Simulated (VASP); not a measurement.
# LiF (P6_3mc) in VASP: further runs, part 2 of 2

VASP 6.6.1. Earlier steps stand in the parts before.

## Step 4: Relaxation of cell and atoms, PBEsol

This run uses another cell than the first one, of 9.98 Å³/atom.

Input file INCAR:

```
PREC = Accurate ; ENCUT = 600
EDIFF = 1E-6 ; ISMEAR = 0
SIGMA = 0.02 ; LREAL = F
LASPH = T ; NELM = 60
ALGO = Normal ; ISIF = 3
LWAVE = F ; LCHARG = F
GGA = PS ; IBRION = 2
NSW = 65 ; EDIFFG = -0.01
```

Input file KPOINTS:

```
regular mesh
0
Gamma
  9 9 3
```

Input file POSCAR:

```
LiF
1.0
    3.0929711670      0.0000000000      0.0000000000
   -1.5464855835      2.6785916038      0.0000000000
    0.0000000000      0.0000000000      9.6413658661
Li F
4 4
Direct
    0.0000000000      0.0000000000      0.0000000000
    0.3333333333      0.6666666667      0.2500000000
    0.6666666667      0.3333333333      0.5000000000
    0.3333333333      0.6666666667      0.7500000000
    0.0000000000      0.0000000000      0.1875000000
    0.3333333333      0.6666666667      0.4375000000
    0.6666666667      0.3333333333      0.6875000000
    0.3333333333      0.6666666667      0.9375000000
```

Potentials or basis: VASP PAW PBE potentials, release 64 (Li_sv, F).

On the command line:

```
$ cat potpaw_PBE.64/Li_sv/POTCAR potpaw_PBE.64/F/POTCAR > POTCAR
$ mpirun -np 1 vasp_std > vasp.out
```

OUTCAR:

```text
PREC = Accurate
   ENCUT = 600
   EDIFF = 1E-6
   ISMEAR = 0
   LREAL = F
   LASPH = T
   NELM = 60
   ISIF = 3
   GGA = PS
   IBRION = 2
   NSW = 65
   EDIFFG = -0.01

 ion  position               nearest neighbor table
   1  0.000  0.000  0.000-   5 1.81   8 1.88   8 1.88   8 1.88
   2  0.333  0.667  0.250-   6 1.81   5 1.88   5 1.88   5 1.88
   3  0.667  0.333  0.500-   7 1.81   6 1.88   6 1.88   6 1.88
   4  0.333  0.667  0.750-   8 1.81   7 1.88   7 1.88   7 1.88
   5  0.000  0.000  0.188-   1 1.81   2 1.88   2 1.88   2 1.88
   6  0.333  0.667  0.438-   2 1.81   3 1.88   3 1.88   3 1.88
   7  0.667  0.333  0.688-   3 1.81   4 1.88   4 1.88   4 1.88
   8  0.333  0.667  0.938-   4 1.81   1 1.88   1 1.88   1 1.88

  LATTYP: Found a hexagonal cell.
 ALAT       =     3.0929711670
 C/A-ratio  =     3.1171858209

  Lattice vectors:
[... 314 lines left out ...]
  free  energy   TOTEN  =       -39.1722945367 eV

  energy  without entropy=      -39.1722945367  energy(sigma->0) =      -39.17229454

[... ionic steps 4 to 7 ...]

--------------------------------------- Ionic step        8  -------------------------------------------

 number of electron      39.9999995 magnetization

------------------------ aborting loop because EDIFF is reached ----------------------------------------
[... 79 lines left out ...]
--------------------------------------- Ionic step       10  -------------------------------------------

 number of electron      39.9999994 magnetization

 Free energy of the ion-electron system (eV)
  ---------------------------------------------------
  ext. energy  EPLUGINS =         0.00000000
  ---------------------------------------------------
  free energy    TOTEN  =       -39.17305182 eV

  energy without entropy =      -39.17305182  energy(sigma->0) =      -39.17305182

 E-fermi :  -2.4079     XC(G=0):  -9.0132

 val. band max:       -2.6189701723   @ k =   0.0000   0.0000   0.0000
 cond. band min:       5.0376115114   @ k =   0.0000   0.0000   0.0000
 fundamental gap:      7.6565816838
 Fermi energy:        -2.4078628815

 k-point     1 :       0.0000    0.0000    0.0000
  band No.  band energies     occupation
      1     -42.3407      2.00000
      2     -42.3228      2.00000
      3     -42.3162      2.00000
      4     -42.2985      2.00000
      5     -21.8692      2.00000
      6     -21.7745      2.00000
[... 696 lines left out ...]
  FREE ENERGIE OF THE ION-ELECTRON SYSTEM (eV)
  ---------------------------------------------------
  free  energy   TOTEN  =       -39.1730518155 eV

  energy  without entropy=      -39.1730518155  energy(sigma->0) =      -39.17305182

 reached required accuracy - stopping structural energy minimisation
```

OSZICAR:

```text
N       E                     dE             d eps       ncg     rms          rms(c)
DAV:   1     0.357321720787E+03    0.35732E+03   -0.22715E+04  1200   0.188E+03
DAV:   2    -0.125959683571E+02   -0.36992E+03   -0.36309E+03  1404   0.460E+02
DAV:   3    -0.357415831221E+02   -0.23146E+02   -0.23052E+02  1491   0.110E+02
[... 75 lines left out ...]
DAV:   1    -0.391730346897E+02   -0.18962E-04   -0.44805E-02  1200   0.175E+00    0.547E-02
DAV:   2    -0.391730578283E+02   -0.23139E-04   -0.68990E-04  1257   0.208E-01    0.223E-02
DAV:   3    -0.391730537772E+02    0.40511E-05   -0.33513E-05  1941   0.476E-02    0.108E-02
DAV:   4    -0.391730518328E+02    0.19445E-05   -0.39564E-06  1306   0.222E-02    0.257E-03
DAV:   5    -0.391730518155E+02    0.17278E-07   -0.11596E-06   767   0.121E-02
  10 F= -.39173052E+02 E0= -.39173052E+02  d E =-.360989E-04
```

Wall time 4.9 min (1 thread of Oxide Virtual Turin-like, shared host); peak memory 0.21 GiB.

Results:

| Quantity | Value |
| --- | --- |
| Free energy | -39.1731 eV |
| Relaxed volume | 9.97 Å³/atom |
| Relaxed cell | a = 3.062 Å, b = 3.062 Å, c = 9.824 Å, α = 90.00°, β = 90.00°, γ = 120.00° |
| Space group after relaxing (to 0.1 Å) | P6_3mc (No. 186) |
| Energy gained by relaxing | 4.0 meV/atom |
| Ionic steps | 10 |
| Pressure after relaxing | 0.0 GPa |
| Band gap on the k mesh | 7.66 eV |

The path:
| step | energy change (eV) | largest force (eV/Å) | pressure (GPa) | volume (Å³) |
| --- | --- | --- | --- | --- |
| 1 | 0.0000 | 0.2720 | 0.12 | 79.88 |
| 2 | -0.0264 | 0.0983 | -0.11 | 79.96 |
| 3 | -0.0310 | 0.0297 | -0.18 | 80.01 |
| 4 | -0.0310 | 0.0263 | -0.18 | 80.01 |
| 5 | -0.0313 | 0.0181 | -0.08 | 79.86 |
| 6 | -0.0314 | 0.0097 | 0.08 | 79.63 |
| 7 | -0.0315 | 0.0102 | 0.06 | 79.67 |
| 8 | -0.0317 | 0.0118 | -0.02 | 79.78 |
| 9 | -0.0317 | 0.0121 | -0.02 | 79.80 |
| 10 | -0.0317 | 0.0016 | -0.01 | 79.78 |

Final structure:
```
Li F
1.0
     3.06213    0.00000    0.00000
    -1.53107    2.65188    0.00000
     0.00000    0.00000    9.82448
Li F
4 4
Cartesian
  0.0000 0.0000 9.8173
  0.0000 1.7679 2.4379
  1.5311 0.8840 4.9051
  0.0000 1.7679 7.3501
  0.0000 0.0000 1.8529
  0.0000 1.7679 4.3128
  1.5311 0.8840 6.7652
  0.0000 1.7679 9.2250
```

Levels at points of the mesh, in eV from the valence-band top:
```tsv
k point	band 16	band 17	band 18	band 19	band 20	band 21	band 22	band 23	band 24	band 25
(0.00, 0.00, 0.00)	-0.20	-0.20	-0.07	-0.07	0.00	7.66	9.25	9.32	11.79	14.87
```

Caveat: the cutoff is under 1.25 times the usual one of these potentials, so pressure, stress and relaxed cells hold a basis-set (Pulay) error; the PAW data sets were made with another functional, which shifts forces and pressure a little.

## Step 5: Summary

| task | cell | k mesh | cutoff (eV) | gap on the mesh (eV) |
| --- | --- | --- | --- | --- |
| single point | a = 3.067, b = 3.067, c = 9.829 Å, angles 90.0, 90.0, 120.0°, 8 atoms, atomic positions A | 9 × 9 × 3 | 520 | 7.63 |
| single point | a = 3.061, b = 3.061, c = 14.810 Å, angles 90.0, 90.0, 120.0°, 12 atoms, atomic positions B | 9 × 9 × 2 | 520 | 7.64 |
| relaxation of cell and atoms | relaxed from a = 3.093, b = 3.093, c = 9.641 Å, angles 90.0, 90.0, 120.0°, 8 atoms, atomic positions C | 9 × 9 × 3 | 600 | 7.66 |

Alike in all rows: level PBEsol; potentials or basis VASP PAW PBE potentials, release 64 (Li_sv, F); no spin polarisation; smearing gaussian 0.02 eV.

Caveats: the cutoff is under 1.25 times the usual one of these potentials, so pressure, stress and relaxed cells hold a basis-set (Pulay) error; the PAW data sets were made with another functional, which shifts forces and pressure a little.

Total energies depend on the potentials used, so only differences within one code and one set of settings carry meaning.
